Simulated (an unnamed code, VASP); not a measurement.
# One calculation of C, two programs

```
C
1.0
     0.00000    1.83199    1.76577
     1.69955    0.00000    1.76577
     1.69955    1.83199    0.00000
C
2
Direct
  0.50000 0.50000 0.50000
  0.75000 0.75000 0.75000
```

Change from the starting cell: strain +e along x and -e along y -0.0375, strain +e along z and -e/2 along x and y +0.0000.

Alike in both runs: task single point; functional LDA; k mesh 12 × 12 × 12; occupations gaussian, width 0.05 eV; no spin polarisation.

|  | VASP | unnamed code |
| --- | --- | --- |
| version | VASP 6.6.1 | unnamed code |
| potentials or method | VASP PAW LDA potentials, release 64 (C_h), cutoff 910 eV | scalar-relativistic, plane waves, PAW |
| valence electrons in the cell | 8 | 8 |

```csv
,VASP,unnamed code,unnamed code less VASP
gap on the k mesh at the Fermi level (eV),2.78,2.79,+0.005
least direct gap on the mesh (eV),4.65,4.65,-0.003
```

LDA's correlation is that of Perdew and Zunger in VASP and of Perdew and Wang (1992) in the unnamed code.

Noted on VASP's run: the cutoff is short for stress, so the pressure is rough.

Cost of the runs:

|  | VASP | unnamed code |
| --- | --- | --- |
| wall time | not given | 2.7 s |
| run on | 1 core | 1 thread |
| processor | Intel Xeon 6975P-C (Granite Rapids) | Arm Neoverse V2 |
| launch command | `mpirun -np 1 vasp_std > vasp.out` | `dft run input.yaml --threads 1 --pin off --max-ram 2048MiB --backend cpu --events-out ev --progress --plain --runs-dir out` |

Each time is that of a single run on a shared host, so it is rough. A run may also have computed things that aren't shown. The unnamed code was a development build. These times show the scale of the cost.
